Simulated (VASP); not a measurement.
# In5PtCl (P4/mmm) in VASP: single point with PBE

Aim: the single point of In5PtCl with PBE.

Everything below comes from runs of VASP 6.6.1. Logs are shortened: lines on timing, memory, paths and dates and some standing lists are left out, and cuts for length are marked.

**1. The cell of the first run**

It takes space group P4/mmm (No. 123, tetragonal). The conventional cell has a = 4.692 Å, b = 4.692 Å, c = 8.868 Å, α = 90.00°, β = 90.00°, γ = 90.00°. Within 4.1 Å of In (site symmetry 2mm) lie 7 In at 3.09 to 4.01 Å and 2 Pt at 3.09 Å and 2 Cl at 3.38 Å. In (site symmetry 4/mmm) has 8 In at 3.09 Å and 4 Pt at 3.32 Å within 4.1 Å. Pt (site symmetry 4/mmm) has 12 In at 3.09 to 3.32 Å within 4.1 Å. Within 4.5 Å of Cl (site symmetry 4/mmm) lie 10 In at 3.38 to 4.43 Å.

The cell was generated, and may not be a known phase.

**2. Single point, PBE, collinear spin**

The input, INCAR:

```
SYSTEM = In5PtCl
PREC = Accurate
ENCUT = 520
EDIFF = 1E-7
ISMEAR = 0
SIGMA = 0.1
LREAL = .FALSE.
LASPH = .TRUE.
NELM = 150
ALGO = Normal
ISIF = 2
LWAVE = .FALSE.
LCHARG = .FALSE.
ISPIN = 2
MAGMOM = 0 0 0 0 0 1 0
LORBIT = 11
LMAXMIX = 4
GGA = PE
NBANDS = 54
```

The input, KPOINTS:

```
regular mesh
0
G
  4 4 2
  0 0 0
```

The input, POSCAR:

```
In5PtCl
1.0
    4.6924526457      0.0000000000      0.0000000000
    0.0000000000      4.6924526457      0.0000000000
    0.0000000000      0.0000000000      8.8681357948
In Pt Cl
5 1 1
Direct
    0.5000000000      0.0000000000      0.7737925980
    0.0000000000      0.5000000000      0.7737925980
    0.5000000000      0.0000000000      0.2262074020
    0.0000000000      0.5000000000      0.2262074020
    0.0000000000      0.0000000000      0.0000000000
    0.5000000000      0.5000000000      0.0000000000
    0.0000000000      0.0000000000      0.5000000000
```

Potentials or basis: VASP PAW PBE potentials, release 64 (In_d, Pt, Cl).

Run with:

```
$ cat potpaw_PBE.64/In_d/POTCAR potpaw_PBE.64/Pt/POTCAR potpaw_PBE.64/Cl/POTCAR > POTCAR
$ mpirun -np 1 vasp_std > vasp.out
```

OUTCAR:

```text
SYSTEM = In5PtCl
   PREC = Accurate
   ENCUT = 520
   EDIFF = 1E-7
   ISMEAR = 0
   LREAL = .FALSE.
   LASPH = .TRUE.
   NELM = 150
   ISIF = 2
   ISPIN = 2
   LORBIT = 11
   GGA = PE

 ion  position               nearest neighbor table
   1  0.500  0.000  0.774-   5 3.09   6 3.09   6 3.09   5 3.09   2 3.32   2 3.32   2 3.32   2 3.32
                             3 4.01
   2  0.000  0.500  0.774-   5 3.09   6 3.09   5 3.09   6 3.09   1 3.32   1 3.32   1 3.32   1 3.32
                             4 4.01
   3  0.500  0.000  0.226-   5 3.09   6 3.09   6 3.09   5 3.09   4 3.32   4 3.32   4 3.32   4 3.32
                             1 4.01
   4  0.000  0.500  0.226-   5 3.09   6 3.09   5 3.09   6 3.09   3 3.32   3 3.32   3 3.32   3 3.32
                             2 4.01
   5  0.000  0.000  0.000-   1 3.09   2 3.09   3 3.09   4 3.09   2 3.09   4 3.09   1 3.09   3 3.09
                             6 3.32   6 3.32   6 3.32   6 3.32
   6  0.500  0.500  0.000-   1 3.09   2 3.09   3 3.09   4 3.09   1 3.09   3 3.09   2 3.09   4 3.09
                             5 3.32   5 3.32   5 3.32   5 3.32
   7  0.000  0.000  0.500-

  LATTYP: Found a simple tetragonal cell.
 ALAT       =     4.6924526457
 C/A-ratio  =     1.8898721978

  Lattice vectors:

 A1 = (   4.6924526457,   0.0000000000,   0.0000000000)
 A2 = (   0.0000000000,   4.6924526457,   0.0000000000)
 A3 = (   0.0000000000,   0.0000000000,   8.8681357948)

Analysis of symmetry for initial positions (statically):
=====================================================================
 Subroutine PRICEL returns:
 Original cell was already a primitive cell.

 Routine SETGRP: Setting up the symmetry group for a
 simple tetragonal supercell.

 Subroutine GETGRP returns: Found 16 space group operations
 (whereof 16 operations were pure point group operations)
 out of a pool of 16 trial point group operations.

The static configuration has the point symmetry D_4h.

Analysis of symmetry for dynamics (positions and initial velocities):
=====================================================================
 Subroutine PRICEL returns:
 Original cell was already a primitive cell.

 Routine SETGRP: Setting up the symmetry group for a
 simple tetragonal supercell.

 Subroutine GETGRP returns: Found 16 space group operations
 (whereof 16 operations were pure point group operations)
 out of a pool of 16 trial point group operations.

The dynamic configuration has the point symmetry D_4h.

Analysis of structural, dynamic, and magnetic symmetry:
=====================================================================
 Subroutine PRICEL returns:
 Original cell was already a primitive cell.

[... 149 lines left out ...]
  ext. energy  EPLUGINS =         0.00000000
  ---------------------------------------------------
  free energy    TOTEN  =       -21.50711267 eV

  energy without entropy =      -21.49246039  energy(sigma->0) =      -21.49978653

 E-fermi :   5.3901     XC(G=0):  -9.4254

 val. band max:        5.3149396880   @ k =   0.5000   0.2500   0.5000
 cond. band min:       5.3964701621   @ k =   0.5000   0.5000   0.5000
 fundamental gap:      0.0815304740
 Fermi energy:         5.3900511214

 spin component 1

 k-point     1 :       0.0000    0.0000    0.0000
  band No.  band energies     occupation
      1      -9.3908      1.00000
      2      -9.2520      1.00000
      3      -9.2520      1.00000
      4      -9.1852      1.00000
      5      -9.1501      1.00000
      6      -9.1272      1.00000
[... 661 lines left out ...]
     52      13.6778      0.00000
     53      13.9161      0.00000
 Fermi energy:         5.3900511214

 spin component 2

 k-point     1 :       0.0000    0.0000    0.0000
  band No.  band energies     occupation
      1      -9.3908      1.00000
      2      -9.2520      1.00000
      3      -9.2520      1.00000
      4      -9.1852      1.00000
      5      -9.1501      1.00000
      6      -9.1272      1.00000
[... 661 lines left out ...]
     52      13.6778      0.00000
     53      13.9161      0.00000
 [bands above 53 left out]

------------------------ aborting loop because EDIFF is reached ----------------------------------------

  FORCE on cell =-STRESS in cart. coord.  units (eV):
  Direction    XX          YY          ZZ          XY          YZ          ZX
  --------------------------------------------------------------------------------------
  -------------------------------------------------------------------------------------
  Total        0.0298050      0.0298050      0.0352109      0.0000000     -0.0000000      0.0000000
  in kB        0.2445503      0.2445503      0.2889053      0.0000000     -0.0000000      0.0000000
  external PRESSURE =       0.2593353 kB  Pullay stress =       0.0000000 kB

 VOLUME and BASIS-vectors are now :
 -----------------------------------------------------------------------------
  energy-cutoff  :      520.00
  volume of cell :      195.27
      direct lattice vectors                 reciprocal lattice vectors
     4.692452646  0.000000000  0.000000000     0.213108171  0.000000000  0.000000000
     0.000000000  4.692452646  0.000000000     0.000000000  0.213108171  0.000000000
     0.000000000  0.000000000  8.868135795     0.000000000  0.000000000  0.112763271

 POSITION                                       TOTAL-FORCE (eV/Angst)
 -----------------------------------------------------------------------------------
      2.34623      0.00000      6.86210         0.000000      0.000000      0.003504
      0.00000      2.34623      6.86210         0.000000      0.000000      0.003504
      2.34623      0.00000      2.00604         0.000000      0.000000     -0.003504
      0.00000      2.34623      2.00604        -0.000000      0.000000     -0.003504
      0.00000      0.00000      0.00000         0.000000      0.000000      0.000000
      2.34623      2.34623      0.00000         0.000000      0.000000      0.000000
      0.00000      0.00000      4.43407         0.000000      0.000000      0.000000
 -----------------------------------------------------------------------------------
    total drift:                                0.000000      0.000000     -0.000000

  FREE ENERGIE OF THE ION-ELECTRON SYSTEM (eV)
  ---------------------------------------------------
  free  energy   TOTEN  =       -21.5071126723 eV

  energy  without entropy=      -21.4924603866  energy(sigma->0) =      -21.49978653

 total charge

# of ion       s       p       d       tot
------------------------------------------
    1        1.027   0.419   9.855  11.300
    2        1.027   0.419   9.855  11.300
    3        1.027   0.419   9.855  11.300
    4        1.027   0.419   9.855  11.300
    5        0.975   0.569   9.863  11.406
    6        0.650   0.256   8.162   9.068
    7        1.614   3.447   0.000   5.061
--------------------------------------------------
tot          7.345   5.946  57.446  70.736

 magnetization (x)

# of ion       s       p       d       tot
------------------------------------------
    1       -0.000  -0.000  -0.000  -0.000
    2       -0.000  -0.000  -0.000  -0.000
    3       -0.000  -0.000  -0.000  -0.000
    4       -0.000  -0.000  -0.000  -0.000
    5        0.000  -0.000   0.000   0.000
    6        0.000   0.000   0.000   0.000
    7       -0.000  -0.000   0.000  -0.000
--------------------------------------------------
tot         -0.000  -0.000   0.000   0.000
```

OSZICAR:

```text
N       E                     dE             d eps       ncg     rms          rms(c)
DAV:   1     0.915528606879E+03    0.91553E+03   -0.36940E+04  2610   0.189E+03
DAV:   2     0.123606357991E+03   -0.79192E+03   -0.76174E+03  2600   0.525E+02
DAV:   3    -0.118017292442E+02   -0.13541E+03   -0.12842E+03  2860   0.208E+02
DAV:   4    -0.217040771294E+02   -0.99023E+01   -0.97109E+01  3080   0.566E+01
DAV:   5    -0.221004895524E+02   -0.39641E+00   -0.39606E+00  3668   0.109E+01    0.904E+00
DAV:   6    -0.215377671766E+02    0.56272E+00   -0.11213E+00  3598   0.818E+00    0.438E+00
DAV:   7    -0.215075806020E+02    0.30187E-01   -0.53038E-01  3226   0.462E+00    0.160E+00
DAV:   8    -0.215056752231E+02    0.19054E-02   -0.81900E-02  3504   0.171E+00    0.993E-01
DAV:   9    -0.215041268286E+02    0.15484E-02   -0.13996E-02  3346   0.858E-01    0.532E-01
DAV:  10    -0.215056856574E+02   -0.15588E-02   -0.29214E-03  3238   0.407E-01    0.255E-01
DAV:  11    -0.215065105933E+02   -0.82494E-03   -0.10884E-03  3074   0.181E-01    0.122E-01
DAV:  12    -0.215068522595E+02   -0.34167E-03   -0.28129E-04  3076   0.909E-02    0.610E-02
DAV:  13    -0.215070518423E+02   -0.19958E-03   -0.11860E-04  3190   0.523E-02    0.175E-02
DAV:  14    -0.215070922866E+02   -0.40444E-04   -0.29444E-05  3284   0.295E-02    0.124E-02
DAV:  15    -0.215071079268E+02   -0.15640E-04   -0.10298E-05  2952   0.123E-02    0.466E-03
DAV:  16    -0.215071121044E+02   -0.41777E-05   -0.29468E-06  2766   0.107E-02    0.280E-03
DAV:  17    -0.215071127184E+02   -0.61402E-06   -0.72276E-07  2260   0.381E-03    0.122E-03
DAV:  18    -0.215071126723E+02    0.46133E-07   -0.16531E-07  2324   0.302E-03
   1 F= -.21507113E+02 E0= -.21499787E+02  d E =-.146523E-01  mag=     0.0000
```

It took 2.8 min on 1 thread of Intel Xeon 6975P-C (Granite Rapids), shared host; peak memory 0.47 GiB.

What came out:

- Free energy: -21.5071 eV
- Pressure: 0.0 GPa
- Largest force: 0.004 eV/Å
- Band gap on the k mesh: zero (filled and empty bands overlap)
- Net moment: 0.00 μB per cell
- Valence electrons inside the program's atomic spheres: In 11.30, 11.41 (each value once); Pt 9.07; Cl 5.06

Forces on the atoms (eV/Å):
```
In   0.000  0.000  0.004
In   0.000  0.000  0.004
In   0.000  0.000 -0.004
In   0.000  0.000 -0.004
In   0.000  0.000  0.000
Pt   0.000  0.000  0.000
Cl   0.000  0.000  0.000
```

Caveat: spin-orbit coupling is left out, which moves the levels of the heavy elements.

The gap in the log of VASP goes by the Fermi energy; the results here count the filled bands.